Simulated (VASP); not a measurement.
# Mn3Cu (Pm-3m) in VASP: settings compared

Mn3Cu is run at these levels: PBEsol, r2SCAN; tasks: single point, relaxation of cell and atoms.

All numbers are computed with VASP 6.6.1; they aren't measurements. Logs are shortened: lines on timing, memory, paths and dates and some standing lists are left out, and cuts for length are marked.

## 1. The cell of the first run

The structure is cubic, space group Pm-3m (No. 221). Conventional cell: a = 3.479 Å, b = 3.479 Å, c = 3.479 Å, α = 90.00°, β = 90.00°, γ = 90.00°. Within 3.2 Å of Mn (site symmetry 4/mmm) lie 8 Mn at 2.46 Å and 4 Cu at 2.46 Å. Cu (site symmetry m-3m) has 12 Mn at 2.46 Å within 3.2 Å.

## 2. Single point, PBEsol

File INCAR:

```
ALGO     = Fast           # electronic algorithm
EDIFF    = 1E-7           # SCF threshold, eV
ENCUT    = 520            # plane-wave cutoff, eV
GGA      = PS             # functional
ISIF     = 2              # what is computed and relaxed
ISMEAR   = 0              # smearing method
LASPH    = True           # aspherical terms in the spheres
LCHARG   = False          # write CHGCAR
LREAL    = False          # projectors in reciprocal space
LWAVE    = False          # write WAVECAR
NBANDS   = 33             # bands
NELM     = 100            # most SCF steps
PREC     = Accurate       # precision mode
SIGMA    = 0.1            # smearing width, eV
```

File KPOINTS:

```
k-points
0
Gamma
  12 12 12
```

File POSCAR:

```
Mn3Cu
1.0
    3.4785201129      0.0000000000      0.0000000000
    0.0000000000      3.4785201129      0.0000000000
    0.0000000000      0.0000000000      3.4785201129
Mn Cu
3 1
Direct
    0.0000000000      0.5000000000      0.5000000000
    0.5000000000      0.0000000000      0.5000000000
    0.5000000000      0.5000000000      0.0000000000
    0.0000000000      0.0000000000      0.0000000000
```

Potentials or basis: VASP PAW PBE potentials, release 64 (Mn_pv, Cu).

Command:

```bash
$ cat potpaw_PBE.64/Mn_pv/POTCAR potpaw_PBE.64/Cu/POTCAR > POTCAR
$ mpirun -np 1 vasp_std > vasp.out
```

OUTCAR:

```text
EDIFF = 1E-7
   ENCUT = 520
   GGA = PS
   ISIF = 2
   ISMEAR = 0
   LASPH = True
   LREAL = False
   NELM = 100
   PREC = Accurate

 ion  position               nearest neighbor table
   1  0.000  0.500  0.500-   2 2.46   3 2.46   4 2.46   3 2.46   4 2.46   2 2.46   4 2.46   4 2.46
                             2 2.46   3 2.46   3 2.46   2 2.46
   2  0.500  0.000  0.500-   1 2.46   3 2.46   4 2.46   3 2.46   4 2.46   1 2.46   3 2.46   3 2.46
                             1 2.46   4 2.46   4 2.46   1 2.46
   3  0.500  0.500  0.000-   1 2.46   2 2.46   4 2.46   1 2.46   2 2.46   2 2.46   4 2.46   2 2.46
                             1 2.46   4 2.46   1 2.46   4 2.46
   4  0.000  0.000  0.000-   1 2.46   2 2.46   3 2.46   1 2.46   2 2.46   1 2.46   3 2.46   1 2.46
                             2 2.46   3 2.46   2 2.46   3 2.46

  LATTYP: Found a simple cubic cell.
 ALAT       =     3.4785201129

  Lattice vectors:

 A1 = (   3.4785201129,   0.0000000000,   0.0000000000)
 A2 = (   0.0000000000,   3.4785201129,   0.0000000000)
 A3 = (   0.0000000000,   0.0000000000,   3.4785201129)

Analysis of symmetry for initial positions (statically):
=====================================================================
 Subroutine PRICEL returns:
 Original cell was already a primitive cell.

 Routine SETGRP: Setting up the symmetry group for a
 simple cubic supercell.

 Subroutine GETGRP returns: Found 48 space group operations
 (whereof 48 operations were pure point group operations)
 out of a pool of 48 trial point group operations.

The static configuration has the point symmetry O_h .

Analysis of symmetry for dynamics (positions and initial velocities):
=====================================================================
 Subroutine PRICEL returns:
 Original cell was already a primitive cell.

 Routine SETGRP: Setting up the symmetry group for a
 simple cubic supercell.

 Subroutine GETGRP returns: Found 48 space group operations
 (whereof 48 operations were pure point group operations)
 out of a pool of 48 trial point group operations.

The dynamic configuration has the point symmetry O_h .

 Subroutine INISYM returns: Found 48 space group operations
 (whereof 48 operations are pure point group operations),
 and found     1 'primitive' translations

----------------------------------------------------------------------------------------

[... 96 lines left out ...]
   EDIFF  = 0.1E-06   stopping-criterion for ELM
   LREAL  =      F    real-space projection
   EDIFFG = 0.1E-05   stopping-criterion for IOM
   NSW    =      0    number of steps for IOM
   IBRION =     -1    ionic relax: 0-MD 1-quasi-New 2-CG
   NFREE  =      0    steps in history (QN), initial steepest desc. (CG)
   ISIF   =      2    stress and relaxation
   ISYM   =      2    0-nonsym 1-usesym 2-fastsym
   POTIM  = 0.5000    time-step for ionic-motion
   TEBEG  =    0.0;   TEEND  =   0.0 temperature during run
   PSTRESS=    0.0 pullay stress
   NELECT =      50.0000    total number of electrons
   NUPDOWN=      -1.0000    fix difference up-down
   EMIN   =  10.00;   EMAX   =-10.00  energy-range for DOS
   EFERMI =   0.00;   METHOD = LEGACY
   ISMEAR =     0;   SIGMA  =   0.10  broadening in eV -4-tet -1-fermi 0-gaus
   EFERMI_NEDOS =   21; number of points for ismear=-14 and -15
   IALGO  =     68    algorithm
   IMIX   =      4    mixing-type and parameters
     AMIX     =   0.40;   BMIX     =  1.00
     AMIX_MAG =   1.60;   BMIX_MAG =  1.00
  volume/ion in A,a.u.               =      10.52        71.01
  Fermi-wavevector in a.u.,A,eV,Ry     =   1.733819  3.276442 40.900838  3.006127
  Thomas-Fermi vector in A             =   2.807732
   LORBIT       =      0    0 simple, 1 ext, 2 COOP (PROOUT), +10 PAW based schemes
   GGA     = PS    functional components
   LHFCALC =     F    Hartree Fock is set to
   AEXX    =    0.0000 exact exchange contribution
   IVDW    =     0    specifies the selected vdW correction
   LEPSILON=     F    determine dielectric tensor
   LRPA    =     F    only Hartree local field effects (RPA)
 non-spin polarized calculation
 RMM-DIIS sequential band-by-band and
 Gauss-broadening in eV      SIGMA  =   0.10
  energy-cutoff  :      520.00
  volume of cell :       42.09
 maximum number of plane-waves:      1149
 NGX is ok and might be reduce to    28
   NGX = 13   NGY = 13   NGZ = 13

 number of electron      50.0000025 magnetization

 Free energy of the ion-electron system (eV)
  ---------------------------------------------------
  ext. energy  EPLUGINS =         0.00000000
  ---------------------------------------------------
  free energy    TOTEN  =       -32.47083358 eV

  energy without entropy =      -32.44035496  energy(sigma->0) =      -32.45559427

 E-fermi :  10.4714     XC(G=0): -14.1493

 val. band max:       10.4568980257   @ k =   0.4167   0.4167   0.1667
 cond. band min:      10.4719194426   @ k =   0.3333   0.1667   0.0833
 fundamental gap:      0.0150214169
 Fermi energy:        10.4713854948

 k-point     1 :       0.0000    0.0000    0.0000
  band No.  band energies     occupation
      1     -37.8335      2.00000
      2     -37.8335      2.00000
      3     -37.8335      2.00000
      4     -37.4958      2.00000
      5     -37.4958      2.00000
      6     -37.4958      2.00000
[... 853 lines left out ...]
     32      14.1230      0.00000
     33      15.5970      0.00000

 [... further k-points ...]

------------------------ aborting loop because EDIFF is reached ----------------------------------------

  FORCE on cell =-STRESS in cart. coord.  units (eV):
  Direction    XX          YY          ZZ          XY          YZ          ZX
  --------------------------------------------------------------------------------------
  -------------------------------------------------------------------------------------
  Total        0.0633917      0.0633917      0.0633917      0.0000000      0.0000000     -0.0000000
  in kB        2.4130135      2.4130135      2.4130135      0.0000000      0.0000000     -0.0000000
  external PRESSURE =       2.4130135 kB  Pullay stress =       0.0000000 kB

 VOLUME and BASIS-vectors are now :
 -----------------------------------------------------------------------------
  energy-cutoff  :      520.00
  volume of cell :       42.09
      direct lattice vectors                 reciprocal lattice vectors
     3.478520113  0.000000000  0.000000000     0.287478574  0.000000000  0.000000000
     0.000000000  3.478520113  0.000000000     0.000000000  0.287478574  0.000000000
     0.000000000  0.000000000  3.478520113     0.000000000  0.000000000  0.287478574

 POSITION                                       TOTAL-FORCE (eV/Angst)
 -----------------------------------------------------------------------------------
      0.00000      1.73926      1.73926         0.000000      0.000000      0.000000
      1.73926      0.00000      1.73926         0.000000      0.000000      0.000000
      1.73926      1.73926      0.00000         0.000000      0.000000      0.000000
      0.00000      0.00000      0.00000         0.000000      0.000000      0.000000
 -----------------------------------------------------------------------------------
    total drift:                                0.000000      0.000000      0.000000

  FREE ENERGIE OF THE ION-ELECTRON SYSTEM (eV)
  ---------------------------------------------------
  free  energy   TOTEN  =       -32.4708335817 eV

  energy  without entropy=      -32.4403549636  energy(sigma->0) =      -32.45559427
```

OSZICAR:

```text
N       E                     dE             d eps       ncg     rms          rms(c)
DAV:   1     0.535391614260E+03    0.53539E+03   -0.27608E+04  5928   0.234E+03
DAV:   2    -0.222092049123E+01   -0.53761E+03   -0.51883E+03  5581   0.558E+02
[... 13 lines left out ...]
RMM:  16    -0.324708328136E+02   -0.19477E-05   -0.45462E-05  7018   0.428E-02    0.653E-03
RMM:  17    -0.324708336222E+02   -0.80859E-06   -0.82942E-06  6359   0.294E-02    0.516E-03
RMM:  18    -0.324708338127E+02   -0.19049E-06   -0.41371E-06  6236   0.126E-02    0.254E-03
RMM:  19    -0.324708336831E+02    0.12965E-06   -0.51660E-07  4122   0.536E-03    0.136E-03
RMM:  20    -0.324708335494E+02    0.13372E-06   -0.13588E-07  3148   0.438E-03    0.304E-04
RMM:  21    -0.324708335817E+02   -0.32320E-07   -0.42469E-08  2926   0.217E-03
   1 F= -.32470834E+02 E0= -.32455594E+02  d E =-.304786E-01
```

It took 2.9 min on 1 thread of Intel Xeon Platinum 8488C (Sapphire Rapids), shared host; peak memory 0.22 GiB.

What came out:

```yaml
Free_energy: -32.4708 eV
Pressure: 0.2 GPa
Band_gap_on_the_k_mesh: zero (bands 25 and 26 overlap by 1.36 eV)
```

Levels at points of the mesh, in eV from the Fermi level:
| k point | band 23 | band 24 | band 25 | band 26 | band 27 | band 28 |
| --- | --- | --- | --- | --- | --- | --- |
| (0.00, 0.00, 0.00) | 0.35 | 0.35 | 0.92 | 0.92 | 1.56 | 1.92 |
| (0.50, 0.00, 0.00) | -0.80 | -0.79 | -0.30 | -0.06 | -0.06 | 0.16 |
| (0.50, 0.50, 0.00) | -0.84 | -0.84 | -0.44 | -0.44 | -0.40 | 0.33 |
| (0.50, 0.50, 0.50) | -0.49 | -0.49 | 0.28 | 0.28 | 0.28 | 0.35 |

Caveat: the PAW data sets were made with another functional, which shifts forces and pressure a little; the run has no spin polarisation.

## 3. Single point, r2SCAN

This run uses another cell than the first one, of 10.56 Å³/atom.

File POSCAR:

```
Mn3Cu
1.0
    3.4823879964      0.0000000000      0.0000000000
    0.0000000000      3.4823879964      0.0000000000
    0.0000000000      0.0000000000      3.4823879964
Mn Cu
3 1
Direct
    0.0000000000      0.5000000000      0.5000000000
    0.5000000000      0.0000000000      0.5000000000
    0.5000000000      0.5000000000      0.0000000000
    0.0000000000      0.0000000000      0.0000000000
```

File INCAR.step1:

```
ALGO = Normal ; EDIFF = 1E-4
ENCUT = 520 ; GGA = PE
ISMEAR = 0 ; LASPH = T
LCHARG = F ; LREAL = F
LWAVE = T ; NBANDS = 33
NELM = 80 ; PREC = Accurate
SIGMA = 0.1
```

File INCAR.step2:

```
ALGO = Normal ; EDIFF = 1E-6
ENCUT = 520 ; ISIF = 2
ISMEAR = 0 ; ISTART = 1
LASPH = T ; LCHARG = F
LMIXTAU = T ; LREAL = F
LWAVE = F ; METAGGA = R2SCAN
NBANDS = 33 ; NELM = 80
PREC = Accurate ; SIGMA = 0.1
```

KPOINTS is that of step 2.

Potentials or basis: VASP PAW PBE potentials, release 64 (Mn_pv, Cu).

Command:

```bash
$ cat potpaw_PBE.64/Mn_pv/POTCAR potpaw_PBE.64/Cu/POTCAR > POTCAR
$ cp INCAR.step1 INCAR
$ mpirun -np 1 vasp_std > vasp.out
$ cp INCAR.step2 INCAR
$ mpirun -np 1 vasp_std > vasp.out
```

Run time: 7.3 min. Hardware: 1 thread of Intel Xeon Platinum 8488C (Sapphire Rapids), shared host; peak memory 0.23 GiB.

It converged, with:

```
Free energy            : -52.7766 eV
Pressure               : 2.6 GPa
Band gap on the k mesh : zero (bands 25 and 26 overlap by 1.45 eV)
```

Levels at points of the mesh, in eV from the Fermi level:
```csv
k point,band 21,band 22,band 23,band 24,band 25,band 26,band 27,band 28,band 29,band 30
"(0.00, 0.00, 0.00)",-1.60,0.48,0.48,0.48,1.06,1.06,1.46,1.79,1.79,1.79
"(0.50, 0.00, 0.00)",-1.25,-1.25,-0.94,-0.87,-0.22,-0.05,-0.05,0.13,0.29,1.04
"(0.50, 0.50, 0.00)",-2.37,-2.37,-1.01,-1.01,-0.53,-0.39,-0.39,0.18,0.51,1.73
"(0.50, 0.50, 0.50)",-1.64,-0.64,-0.64,-0.64,0.10,0.38,0.38,0.38,0.77,0.77
```

Caveat: the PAW data sets were made with another functional, which shifts forces and pressure a little; the run has no spin polarisation.

## 4. Relaxation of cell and atoms, PBEsol

This run uses another cell than the first one, of 10.56 Å³/atom.

File INCAR:

```
SYSTEM = Mn3Cu
PREC = Accurate
ENCUT = 600
EDIFF = 1E-6
ISMEAR = 0
SIGMA = 0.1
LREAL = .FALSE.
LASPH = .TRUE.
NELM = 60
ALGO = Fast
ISIF = 3
LWAVE = .FALSE.
LCHARG = .FALSE.
GGA = PS
IBRION = 2
NSW = 80
EDIFFG = -0.01
```

File KPOINTS:

```
regular mesh
0
G
  12 12 12
  0 0 0
```

POSCAR is that of step 3.

Command:

```bash
$ cat potpaw_PBE.64/Mn_pv/POTCAR potpaw_PBE.64/Cu/POTCAR > POTCAR
$ mpirun -np 1 vasp_std > vasp.out
```

Run time: 5.3 min. Hardware: 1 thread of Intel Xeon Platinum 8488C (Sapphire Rapids), shared host; peak memory 0.24 GiB.

Results (log left out):

```
Free energy                           : -32.4708 eV
Relaxed volume                        : 10.53 Å³/atom
Relaxed cell                          : a = 3.479 Å, b = 3.479 Å, c = 3.479 Å, α = 90.00°, β = 90.00°, γ = 90.00°
Space group after relaxing (to 0.1 Å) : Pm-3m (No. 221)
Energy gained by relaxing             : 0.1 meV/atom
Ionic steps                           : 3
Pressure after relaxing               : 0.1 GPa
Band gap on the k mesh                : zero (bands 25 and 26 overlap by 1.36 eV)
```

The path:
| step | energy change (eV) | largest force (eV/Å) | pressure (GPa) | volume (Å³) |
| --- | --- | --- | --- | --- |
| 1 | 0.0000 | 0.0000 | -0.69 | 42.23 |
| 2 | 0.0003 | 0.0000 | 1.27 | 41.95 |
| 3 | -0.0002 | 0.0000 | 0.11 | 42.11 |

Final structure:
```
CELL_PARAMETERS angstrom
3.47910 0.00000 0.00000
0.00000 3.47910 0.00000
0.00000 0.00000 3.47910
ATOMIC_POSITIONS crystal
Mn 0.00000 0.50000 0.50000
Mn 0.50000 0.00000 0.50000
Mn 0.50000 0.50000 0.00000
Cu 0.00000 0.00000 0.00000
```

Levels at points of the mesh, in eV from the Fermi level:
| k point | band 21 | band 22 | band 23 | band 24 | band 25 | band 26 | band 27 | band 28 | band 29 | band 30 |
| --- | --- | --- | --- | --- | --- | --- | --- | --- | --- | --- |
| (0.00, 0.00, 0.00) | -1.45 | 0.35 | 0.35 | 0.35 | 0.92 | 0.92 | 1.56 | 1.92 | 1.92 | 1.92 |
| (0.50, 0.00, 0.00) | -1.07 | -1.07 | -0.80 | -0.79 | -0.30 | -0.06 | -0.06 | 0.16 | 0.19 | 0.94 |
| (0.50, 0.50, 0.00) | -2.21 | -2.21 | -0.84 | -0.84 | -0.44 | -0.44 | -0.40 | 0.33 | 0.33 | 1.65 |
| (0.50, 0.50, 0.50) | -1.47 | -0.49 | -0.49 | -0.49 | 0.28 | 0.28 | 0.28 | 0.35 | 0.60 | 0.60 |

Caveat: the PAW data sets were made with another functional, which shifts forces and pressure a little; the run has no spin polarisation.

## 5. Single point, PBEsol, collinear spin, ferromagnetic start

This run uses another cell than the first one, of 10.56 Å³/atom.

File INCAR:

```
PREC     = Accurate       # precision mode
ENCUT    = 520            # plane-wave cutoff, eV
EDIFF    = 1E-7           # SCF threshold, eV
ISMEAR   = 0              # smearing method
SIGMA    = 0.1            # smearing width, eV
LREAL    = F              # projectors in reciprocal space
LASPH    = T              # aspherical terms in the spheres
NELM     = 150            # most SCF steps
ALGO     = Normal         # electronic algorithm
ISIF     = 2              # what is computed and relaxed
LWAVE    = F              # write WAVECAR
LCHARG   = F              # write CHGCAR
ISPIN    = 2              # spin polarisation
MAGMOM   = 4 4 4 0        # initial moments
LORBIT   = 11             # projections on sites
LMAXMIX  = 4              # l up to which the mixer works
GGA      = PS             # functional
NBANDS   = 37             # bands
```

File KPOINTS:

```
Automatic mesh
0
Gamma
  12 12 12
```

POSCAR is that of step 4.

Command:

```bash
$ cat potpaw_PBE.64/Mn_pv/POTCAR potpaw_PBE.64/Cu/POTCAR > POTCAR
$ mpirun -np 1 vasp_std > vasp.out
```

Run time: 5.6 min. Hardware: 1 thread of Intel Xeon Platinum 8488C (Sapphire Rapids), shared host; peak memory 0.31 GiB.

Results (log left out):

| Property | Result |
| --- | --- |
| Free energy | -32.4776 eV |
| Pressure | 0.4 GPa |
| Net moment | 1.31 μB per cell |
| Site moments | Mn +0.44; Cu -0.02 μB |
| Valence electrons inside the program's atomic spheres | Mn 11.96; Cu 10.30 |

Levels at points of the mesh, in eV from the Fermi level:
Spin up:
```csv
k point,band 22,band 23,band 24,band 25,band 26,band 27,band 28,band 29
"(0.00, 0.00, 0.00)",0.23,0.23,0.23,0.62,0.62,1.30,1.79,1.79
"(0.50, 0.00, 0.00)",-1.15,-0.99,-0.94,-0.56,-0.18,-0.18,-0.05,0.05
"(0.50, 0.50, 0.00)",-2.37,-0.92,-0.92,-0.70,-0.70,-0.63,0.17,0.22
"(0.50, 0.50, 0.50)",-0.48,-0.48,-0.48,0.05,0.05,0.05,0.31,0.46
```
Spin down:
```tsv
k point	band 20	band 21	band 22	band 23	band 24	band 25	band 26	band 27	band 28	band 29
(0.00, 0.00, 0.00)	-1.27	-1.27	0.54	0.54	0.54	1.31	1.31	1.88	2.11	2.11
(0.50, 0.00, 0.00)	-2.50	-0.91	-0.91	-0.58	-0.52	0.05	0.14	0.14	0.34	0.51
(0.50, 0.50, 0.00)	-2.27	-1.97	-1.97	-0.68	-0.68	-0.11	-0.08	-0.08	0.52	0.55
(0.50, 0.50, 0.50)	-1.23	-1.23	-0.44	-0.44	-0.44	0.42	0.61	0.61	0.61	0.81
```

Caveat: the PAW data sets were made with another functional, which shifts forces and pressure a little.

## 6. Summary

```tsv
task	level	spin	cell	cutoff (eV)	gap on the mesh (eV)	pressure (GPa)
single point	PBEsol	off	a = 3.479 Å, 4 atoms	520	none	0.2
single point	r2SCAN	off	a = 3.482 Å, 4 atoms	520	none	2.6
relaxation of cell and atoms	PBEsol	off	relaxed from a = 3.482 Å, 4 atoms	600	none	0.1
single point	PBEsol	collinear, ferromagnetic start	a = 3.482 Å, 4 atoms	520	none	0.4
```

Alike in all rows: potentials or basis VASP PAW PBE potentials, release 64 (Mn_pv, Cu); k mesh 12 × 12 × 12; smearing gaussian 0.1 eV.

Caveats: the PAW data sets were made with another functional, which shifts forces and pressure a little.

Absolute energies hang on the potentials; compare differences alone.
